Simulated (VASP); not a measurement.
BaTe: single point with PBE

The system is BaTe.

```
Ba Te
1.0
     3.69229    3.69229    0.00000
    -3.69229    3.69229    0.00000
     0.00000    0.00000    6.87578
Ba Te
2 2
Direct
  0.00000 0.00000 0.00000
  0.50000 0.50000 0.50000
  0.50000 0.50000 0.00000
  0.00000 0.00000 0.50000
```

This cell differs from its parent crystal: biaxial strain in the a-b plane: +4.5 %.

```yaml
Program: VASP 6.6.1
Task: single point
Functional: PBE
Potentials_or_basis: VASP PAW PBE potentials, release 64 (Ba_sv, Te)
Cutoff: 520 eV
k_mesh: 6 × 6 × 4
Occupations: gaussian, width 0.02 eV
Spin: no spin polarisation
Dipole_correction: no
Further_INCAR_settings: ALGO = Normal; EDIFF = 1e-07; NBANDS = 24
```

```json
{
 "Pressure": "-0.9 GPa",
 "Band gap on the k mesh": "1.59 eV"
}
```

Stress tensor (GPa, compression positive):
```
-2.16  0.00  0.00
 0.00 -2.16  0.00
 0.00  0.00  1.55
```

Levels at points of the mesh, in eV from the valence-band top:
```csv
k point,band 14,band 15,band 16,band 17,band 18,band 19
"(0.00, 0.00, 0.00)",-0.14,-0.14,0.00,1.59,2.35,2.74
"(0.50, 0.00, 0.00)",-0.96,-0.65,-0.65,3.48,3.48,3.75
"(0.50, 0.50, 0.00)",-0.45,-0.37,-0.37,1.60,1.60,3.87
"(0.00, 0.00, 0.50)",-0.51,-0.51,-0.51,2.19,2.19,3.14
"(0.50, 0.00, 0.50)",-1.10,-1.06,-1.06,3.95,3.95,4.40
"(0.50, 0.50, 0.50)",-1.07,-1.07,-1.07,3.67,3.67,3.67
```

Wall time 4.3 min on 1 thread of Intel Xeon 8259CL, with other jobs on the host, peak memory 0.35 GiB.

Caveat: the cell differs from its parent crystal (biaxial strain in the a-b plane: +4.5 %); spin-orbit coupling is left out, which moves the levels of the heavy elements. A k mesh can miss the band edges.
